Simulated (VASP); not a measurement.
# Na (P6_3/mmc) in VASP: single point with PBE

Aim: the single point of Na with PBE.

Program: VASP 6.6.1. These are calculated values, not measurements. Logs are shortened: lines on timing, memory, paths and dates and some standing lists are left out, and cuts for length are marked.

### Step 1. The cell of the first run

It takes space group P6_3/mmc (No. 194, hexagonal). The conventional cell has a = 3.755 Å, b = 3.755 Å, c = 12.128 Å, α = 90.00°, β = 90.00°, γ = 120.00°. Na (site symmetry -3m) has 12 Na at 3.73 to 3.76 Å within 4.9 Å. Within 4.9 Å of Na (site symmetry -6m2) lie 12 Na at 3.73 to 3.76 Å.

### Step 2. Single point, PBE

Contents of INCAR:

```
SYSTEM = Na
ALGO = Fast
EDIFF = 1E-7
ENCUT = 520
GGA = PE
ISIF = 2
ISMEAR = 0
LASPH = .TRUE.
LCHARG = .FALSE.
LREAL = .FALSE.
LWAVE = .FALSE.
NBANDS = 22
NELM = 60
PREC = Accurate
SIGMA = 0.1
```

Contents of KPOINTS:

```
k-points
0
G
  12 12 4
  0 0 0
```

Contents of POSCAR:

```
Na
1.0
    3.7554052360      0.0000000000      0.0000000000
   -1.8777026180      3.2522763359      0.0000000000
    0.0000000000      0.0000000000     12.1279644669
Na
4
Direct
    0.0000000000      0.0000000000      0.0000000000
    0.0000000000      0.0000000000      0.5000000000
    0.3333333333      0.6666666667      0.2500000000
    0.6666666667      0.3333333333      0.7500000000
```

Potentials or basis: VASP PAW PBE potentials, release 64 (Na_pv).

Command:

```bash
$ cat potpaw_PBE.64/Na_pv/POTCAR > POTCAR
$ mpirun -np 1 vasp_std > vasp.out
```

OUTCAR:

```text
SYSTEM = Na
   EDIFF = 1E-7
   ENCUT = 520
   GGA = PE
   ISIF = 2
   ISMEAR = 0
   LASPH = .TRUE.
   LREAL = .FALSE.
   NELM = 60
   PREC = Accurate

 ion  position               nearest neighbor table
   1  0.000  0.000  0.000-
   2  0.000  0.000  0.500-
   3  0.333  0.667  0.250-
   4  0.667  0.333  0.750-

  LATTYP: Found a hexagonal cell.
 ALAT       =     3.7554052360
 C/A-ratio  =     3.2294689134

  Lattice vectors:

 A1 = (   3.7554052360,   0.0000000000,   0.0000000000)
 A2 = (  -1.8777026180,   3.2522763359,   0.0000000000)
 A3 = (   0.0000000000,   0.0000000000,  12.1279644669)

Analysis of symmetry for initial positions (statically):
=====================================================================
 Subroutine PRICEL returns:
 Original cell was already a primitive cell.

 Routine SETGRP: Setting up the symmetry group for a
 hexagonal supercell.

 Subroutine GETGRP returns: Found 24 space group operations
 (whereof 12 operations were pure point group operations)
 out of a pool of 24 trial point group operations.

The static configuration has the point symmetry D_3d.
 The point group associated with its full space group is D_6h.

Analysis of symmetry for dynamics (positions and initial velocities):
=====================================================================
 Subroutine PRICEL returns:
 Original cell was already a primitive cell.

 Routine SETGRP: Setting up the symmetry group for a
 hexagonal supercell.

 Subroutine GETGRP returns: Found 24 space group operations
 (whereof 12 operations were pure point group operations)
 out of a pool of 24 trial point group operations.

The dynamic configuration has the point symmetry D_3d.
 The point group associated with its full space group is D_6h.

 Subroutine INISYM returns: Found 24 space group operations
 (whereof 12 operations are pure point group operations),
 and found     1 'primitive' translations

----------------------------------------------------------------------------------------

                                     Primitive cell

  volume of cell :     148.1263

  direct lattice vectors                    reciprocal lattice vectors
     3.755405236  0.000000000  0.000000000     0.266282848  0.153738474  0.000000000
    -1.877702618  3.252276336  0.000000000     0.000000000  0.307476947  0.000000000
     0.000000000  0.000000000 12.127964467     0.000000000  0.000000000  0.082454067

  length of vectors
     3.755405236  3.755405236 12.127964467     0.307476947  0.307476947  0.082454067

  position of ions in fractional coordinates (direct lattice)
     0.000000000  0.000000000  0.000000000
     0.000000000  0.000000000  0.500000000
     0.333333333  0.666666667  0.250000000
     0.666666667  0.333333333  0.750000000

  ion indices of the primitive-cell ions
   primitive index   ion index
                 1           1
                 2           2
                 3           3
                 4           4

----------------------------------------------------------------------------------------

 KPOINTS: k-points

Automatic generation of k-mesh.
 Grid dimensions read from file:
 generate k-points for:   12   12    4

 Generating k-lattice:

  Cartesian coordinates                     Fractional coordinates (reciprocal lattice)
     0.022190237  0.012811539  0.000000000     0.083333333  0.000000000  0.000000000
     0.000000000  0.025623079  0.000000000     0.000000000  0.083333333  0.000000000
     0.000000000  0.000000000  0.020613517     0.000000000  0.000000000  0.250000000

  Length of vectors
     0.025623079  0.025623079  0.020613517

  Shift w.r.t. Gamma in fractional coordinates (k-lattice)
     0.000000000  0.000000000  0.000000000

 Subroutine IBZKPT returns following result:
 ===========================================

 Found     57 irreducible k-points:

 Following reciprocal coordinates:
            Coordinates               Weight
  0.000000  0.000000  0.000000      1.000000
  0.083333  0.000000  0.000000      6.000000
  0.166667  0.000000  0.000000      6.000000
  0.250000  0.000000  0.000000      6.000000
  0.333333  0.000000  0.000000      6.000000
  0.416667  0.000000  0.000000      6.000000
[... 16 lines left out ...]
  0.250000  0.000000  0.250000     12.000000
  0.333333  0.000000  0.250000     12.000000
 [... further k-points ...]
   k-points           NKPTS =     57   k-points in BZ     NKDIM =     57   number of bands    NBANDS=     22
   number of dos      NEDOS =    301   number of ions     NIONS =      4
   total plane-waves  NPLWV =  70560
   dimension x,y,z NGX =    28 NGY =   28 NGZ =   90
   dimension x,y,z NGXF=    56 NGYF=   56 NGZF=  180
   ions per type =               4
   NGX,Y,Z   is equivalent  to a cutoff of  12.40, 12.40, 12.34 a.u.
   NGXF,Y,Z  is equivalent  to a cutoff of  24.79, 24.79, 24.67 a.u.
 SYSTEM =  Na
   PREC   = accura    normal or accurate (medium, high low for compatibility)
   ISTART =      0    job   : 0-new  1-cont  2-samecut
   ICHARG =      2    charge: 1-file 2-atom 10-const
   ISPIN  =      1    spin polarized calculation?
   LNONCOLLINEAR =      F non collinear calculations
   LSORBIT =      F    spin-orbit coupling
   LASPH  =      T    aspherical Exc in radial PAW
   ENCUT  =  520.0 eV  38.22 Ry    6.18 a.u.   6.98  6.98 22.55*2*pi/ulx,y,z
   NELM   =     60;   NELMIN=  2; NELMDL= -5     # of ELM steps
   EDIFF  = 0.1E-06   stopping-criterion for ELM
   LREAL  =      F    real-space projection
   EDIFFG = 0.1E-05   stopping-criterion for IOM
   NSW    =      0    number of steps for IOM
   IBRION =     -1    ionic relax: 0-MD 1-quasi-New 2-CG
   NFREE  =      0    steps in history (QN), initial steepest desc. (CG)
   ISIF   =      2    stress and relaxation
   ISYM   =      2    0-nonsym 1-usesym 2-fastsym
   POTIM  = 0.5000    time-step for ionic-motion
   TEBEG  =    0.0;   TEEND  =   0.0 temperature during run
   PSTRESS=    0.0 pullay stress
   NELECT =      28.0000    total number of electrons
   NUPDOWN=      -1.0000    fix difference up-down
   EMIN   =  10.00;   EMAX   =-10.00  energy-range for DOS
   EFERMI =   0.00;   METHOD = LEGACY
   ISMEAR =     0;   SIGMA  =   0.10  broadening in eV -4-tet -1-fermi 0-gaus
   EFERMI_NEDOS =   21; number of points for ismear=-14 and -15
   IALGO  =     68    algorithm
   IMIX   =      4    mixing-type and parameters
     AMIX     =   0.40;   BMIX     =  1.00
     AMIX_MAG =   1.60;   BMIX_MAG =  1.00
  volume/ion in A,a.u.               =      37.03       249.90
  Fermi-wavevector in a.u.,A,eV,Ry     =   0.939543  1.775479 12.010428  0.882742
  Thomas-Fermi vector in A             =   2.066866
   LORBIT       =      0    0 simple, 1 ext, 2 COOP (PROOUT), +10 PAW based schemes
   GGA     = PE    functional components
   LHFCALC =     F    Hartree Fock is set to
   AEXX    =    0.0000 exact exchange contribution
   IVDW    =     0    specifies the selected vdW correction
   LEPSILON=     F    determine dielectric tensor
   LRPA    =     F    only Hartree local field effects (RPA)
 non-spin polarized calculation
 RMM-DIIS sequential band-by-band and
 Gauss-broadening in eV      SIGMA  =   0.10
  energy-cutoff  :      520.00
  volume of cell :      148.13
 maximum number of plane-waves:      4016
 NGX is ok and might be reduce to    28
   NGX = 13   NGY = 13   NGZ = 45

 number of electron      27.9999963 magnetization

 Free energy of the ion-electron system (eV)
  ---------------------------------------------------
  ext. energy  EPLUGINS =         0.00000000
  ---------------------------------------------------
  free energy    TOTEN  =        -5.25779598 eV

  energy without entropy =       -5.25034660  energy(sigma->0) =       -5.25407129

 E-fermi :   0.3219     XC(G=0):  -6.5044

 val. band max:        0.3007324011   @ k =   0.2500   0.2500   0.2500
 cond. band min:       0.3716765105   @ k =   0.4167   0.0833   0.5000
 fundamental gap:      0.0709441094
 Fermi energy:         0.3219258335

 k-point     1 :       0.0000    0.0000    0.0000
  band No.  band energies     occupation
      1     -24.6002      2.00000
      2     -24.5825      2.00000
      3     -24.5819      2.00000
      4     -24.5690      2.00000
      5     -24.5690      2.00000
      6     -24.5665      2.00000
[... 14 lines left out ...]
     21      10.2791      0.00000
     22      10.4435      0.00000

 k-point     2 :       0.0833    0.0000    0.0000
  band No.  band energies     occupation
      1     -24.5994      2.00000
      2     -24.5827      2.00000
      3     -24.5822      2.00000
      4     -24.5707      2.00000
      5     -24.5696      2.00000
      6     -24.5678      2.00000
[... 14 lines left out ...]
     21       9.3231      0.00000
     22       9.4065      0.00000

 k-point     3 :       0.1667    0.0000    0.0000
  band No.  band energies     occupation
      1     -24.5971      2.00000
      2     -24.5838      2.00000
      3     -24.5835      2.00000
      4     -24.5751      2.00000
      5     -24.5714      2.00000
      6     -24.5711      2.00000
[... 14 lines left out ...]
     21       7.5755      0.00000
     22       7.6440      0.00000

 k-point     4 :       0.2500    0.0000    0.0000
  band No.  band energies     occupation
      1     -24.5940      2.00000
      2     -24.5871      2.00000
      3     -24.5867      2.00000
      4     -24.5809      2.00000
      5     -24.5777      2.00000
      6     -24.5732      2.00000
[... 14 lines left out ...]
     21       6.8442      0.00000
     22       6.8866      0.00000

 k-point     5 :       0.3333    0.0000    0.0000
  band No.  band energies     occupation
      1     -24.5930      2.00000
      2     -24.5923      2.00000
      3     -24.5880      2.00000
      4     -24.5865      2.00000
      5     -24.5843      2.00000
      6     -24.5750      2.00000
[... 417 lines left out ...]
 k-point    22 :       0.1667    0.0000    0.2500
  band No.  band energies     occupation
      1     -24.5961      2.00000
      2     -24.5888      2.00000
      3     -24.5787      2.00000
      4     -24.5746      2.00000
      5     -24.5729      2.00000
      6     -24.5709      2.00000
[... 14 lines left out ...]
     21       7.6886      0.00000
     22       8.1392      0.00000

 k-point    23 :       0.2500    0.0000    0.2500
  band No.  band energies     occupation
      1     -24.5935      2.00000
      2     -24.5897      2.00000
      3     -24.5842      2.00000
      4     -24.5798      2.00000
      5     -24.5789      2.00000
      6     -24.5750      2.00000
[... 14 lines left out ...]
     21       6.3190      0.00000
     22       7.5595      0.00000

 k-point    24 :       0.3333    0.0000    0.2500
  band No.  band energies     occupation
      1     -24.5934      2.00000
      2     -24.5910      2.00000
      3     -24.5902      2.00000
      4     -24.5855      2.00000
      5     -24.5834      2.00000
      6     -24.5767      2.00000
[... 14 lines left out ...]
     21       6.0534      0.00000
     22       6.1832      0.00000

 [... further k-points ...]
[... 5 lines left out ...]
  --------------------------------------------------------------------------------------
  -------------------------------------------------------------------------------------
  Total       -0.0449060     -0.0449060      0.0006406      0.0000000      0.0000000      0.0000000
  in kB       -0.4857168     -0.4857168      0.0069286      0.0000000      0.0000000      0.0000000
  external PRESSURE =      -0.3215016 kB  Pullay stress =       0.0000000 kB

 VOLUME and BASIS-vectors are now :
 -----------------------------------------------------------------------------
  energy-cutoff  :      520.00
  volume of cell :      148.13
      direct lattice vectors                 reciprocal lattice vectors
     3.755405236  0.000000000  0.000000000     0.266282848  0.153738474  0.000000000
    -1.877702618  3.252276336  0.000000000     0.000000000  0.307476947  0.000000000
     0.000000000  0.000000000 12.127964467     0.000000000  0.000000000  0.082454067

 POSITION                                       TOTAL-FORCE (eV/Angst)
 -----------------------------------------------------------------------------------
      0.00000      0.00000      0.00000         0.000000      0.000000     -0.000000
      0.00000      0.00000      6.06398         0.000000      0.000000     -0.000000
     -0.00000      2.16818      3.03199        -0.000000     -0.000000     -0.000000
      1.87770      1.08409      9.09597         0.000000      0.000000      0.000000
 -----------------------------------------------------------------------------------
    total drift:                                0.000000     -0.000000      0.000000

  FREE ENERGIE OF THE ION-ELECTRON SYSTEM (eV)
  ---------------------------------------------------
  free  energy   TOTEN  =        -5.2577959794 eV

  energy  without entropy=       -5.2503465984  energy(sigma->0) =       -5.25407129
```

It took 2.6 min on 1 thread of Intel Xeon Platinum 8259CL at 2.50GHz (Skylake/Cascade Lake), shared host; peak memory 0.3 GiB.

Results:

* Free energy: -5.2578 eV
* Pressure: 0.0 GPa
* Band gap on the k mesh: zero (band 14 reaches 1.81 eV, above the bottom of band 15 at -1.90 eV)

Levels at points of the mesh, in eV from the Fermi level:
| k point | band 12 | band 13 | band 14 | band 15 | band 16 | band 17 |
| --- | --- | --- | --- | --- | --- | --- |
| (0.00, 0.00, 0.00) | -24.89 | -3.27 | -2.22 | -2.22 | 0.62 | 1.04 |
| (0.50, 0.00, 0.00) | -24.89 | 0.25 | 0.31 | 1.06 | 1.14 | 1.46 |
| (0.00, 0.00, 0.50) | -24.89 | -3.01 | -3.01 | -0.94 | -0.94 | 3.04 |
| (0.50, 0.00, 0.50) | -24.89 | 0.45 | 0.45 | 0.61 | 0.61 | 2.42 |
